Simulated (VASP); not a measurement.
Set up this calculation in VASP 6.6.1, as the native input.

* Task: single point
* Functional: PBE
* Potentials or basis: VASP PAW PBE potentials, release 64 (Na_pv, Li_sv)
* Cutoff: 520 eV
* k mesh: 2 × 2 × 2
* Occupations: gaussian, width 0.05 eV
* Spin: no spin polarisation
* Dipole correction: no
* Further INCAR settings: LREAL = Auto; ALGO = Normal; EDIFF = 1e-07; NBANDS = 72

The structure of Na16Li (a cell with a defect) lies in POSCAR:

```
Na16Li
1.0
    8.4600000000      0.0000000000      0.0000000000
    0.0000000000      8.4600000000      0.0000000000
    0.0000000000      0.0000000000      8.4600000000
Na Li
16 1
Direct
   -0.0556588652     -0.0039089835      0.0072767139
    0.5297348700      0.0413699764     -0.0274060284
    0.0196620567      0.5649937352      0.0315578014
    0.0122379433     -0.0136151300      0.4554618203
    0.2448614657      0.2620255319      0.2273191489
    0.4688445626      0.5319476359     -0.0057505910
    0.4759562648      0.0201641844      0.4786063830
    0.7335635934      0.2926617021      0.2385037825
   -0.0102900709      0.5018810875      0.5101657210
    0.3015975177      0.6617291962      0.3530784870
    0.2188531915      0.2337539007      0.7889156028
    0.4984730496      0.4388586288      0.5655783688
    0.7033231678      0.7496624113      0.2524920804
    0.7812361702      0.2884531915      0.7866139480
    0.2476111111      0.7801546099      0.7518057920
    0.7247117021      0.7583589835      0.7342878251
    0.2578611111     -0.1089547281      0.1193182033
```

The input as run:

INCAR

```
SYSTEM = Na16Li
ALGO = Normal ; EDIFF = 1E-7
ENCUT = 520 ; GGA = PE
ISIF = 2 ; ISMEAR = 0
LASPH = .TRUE. ; LCHARG = .FALSE.
LREAL = Auto ; LWAVE = .FALSE.
NBANDS = 72 ; NELM = 80
PREC = Accurate ; SIGMA = 0.05
```

KPOINTS

```
k-points
0
G
  2 2 2
  0 0 0
```

Potentials or basis: VASP PAW PBE potentials, release 64 (Na_pv, Li_sv).

Run with:

```sh
$ cat potpaw_PBE.64/Na_pv/POTCAR potpaw_PBE.64/Li_sv/POTCAR > POTCAR
$ mpirun -np 1 vasp_std > vasp.out
```

It gave:

The largest force is 0.021 eV/Å and the band gap on the k mesh is zero (an odd number of electrons rules out a gap without spin polarisation).

Caveat: the k points lie up to 0.37 Å⁻¹ apart, too coarse for converged energies and pressures of a metal.

Run time: 5.2 min on 1 thread of Intel(R) Xeon(R) 6975P-C (Granite Rapids), on a shared host, peak memory 0.64 GiB.
